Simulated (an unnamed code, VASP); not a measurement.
Pb: VASP beside the unnamed code

INCAR

```
PREC = Accurate
ENCUT = 520
EDIFF = 1E-6
ISMEAR = 0
SIGMA = 0.1
LREAL = False
LASPH = True
NELM = 60
ALGO = Fast
ISIF = 2
LWAVE = False
LCHARG = False
GGA = PE
NBANDS = 36
```

Contents of KPOINTS:

```
regular mesh
0
Gamma
  15 15 4
```

POSCAR

```
Pb
1.0
    3.6104311635      0.0000000000      0.0000000000
   -1.8052155817      3.1267251062      0.0000000000
    0.0000000000      0.0000000000     10.7413838521
Pb
4
Direct
    0.0000000000      0.0000000000     -0.0130488773
    0.3333333300      0.6666666700      0.2630488773
    0.0000000000      0.0000000000      0.4869511227
    0.6666666700      0.3333333300      0.7630488773
```

Input for the unnamed code:

```yaml
crystal:
  lattice:
    - [3.6104311635, 0.0, 0.0]
    - [-1.8052155817, 3.1267251062, 0.0]
    - [0.0, 0.0, 10.7413838521]
  atoms:
    - { symbol: Pb, position: [0.0, 0.0, -0.0130488773] }
    - { symbol: Pb, position: [0.33333333, 0.66666667, 0.2630488773] }
    - { symbol: Pb, position: [0.0, 0.0, 0.4869511227] }
    - { symbol: Pb, position: [0.66666667, 0.33333333, 0.7630488773] }
basis:
  ecutwfc: 420
kpoints:
  mp_grid: { grid: [15, 15, 4] }
hamiltonian:
  xc: pbe
scf:
  occupations: { method: gaussian, width: 0.1 }
output:
  forces: true
  stress: true
  eigenvalues: true
```

Alike in both runs: task single point; functional PBE; k mesh 15 × 15 × 4; occupations gaussian, width 0.1 eV; no spin polarisation.

```csv
,VASP,unnamed code
version,VASP 6.6.1,unnamed code
potentials or method,"VASP PAW PBE potentials, release 64 (Pb_d)","scalar-relativistic, plane waves, PAW"
plane-wave cutoff (eV),520,420
valence electrons in the cell,56,56
```

|  | VASP | unnamed code | unnamed code less VASP |
| --- | --- | --- | --- |
| gap on the k mesh at the Fermi level (eV) | none | none | - |
| pressure (GPa) | 4.3 | 4.4 | +0.07 |
| traceless stress, the component that is largest in VASP (GPa) | 2.54 | 2.53 | -0.009 |
| rms of the force components (eV/Å) | 0.498 | 0.496 | -0.0025 |

Atom by atom the forces differ by 0.002 eV/Å (rms over components). A gap of «none» marks a metal or a gap that the smearing closes.

Spin-orbit coupling is off throughout.

Cost of the runs:

|  | VASP | unnamed code |
| --- | --- | --- |
| wall time | not given | 39 s |
| run on | 1 core | 1 thread |
| processor | Intel Xeon 8259CL | not recorded |
| launch command | `mpirun -np 1 vasp_std > vasp.out` | `dft run input.yaml --threads 1 --pin off --max-ram 1331MiB --backend cpu --events-out ev --progress --plain --runs-dir out` |

Each time is that of a single run on a host shared with other jobs, which can slow it. A run may also have computed things that aren't shown. The unnamed code was a development build. These times show the scale of the cost.
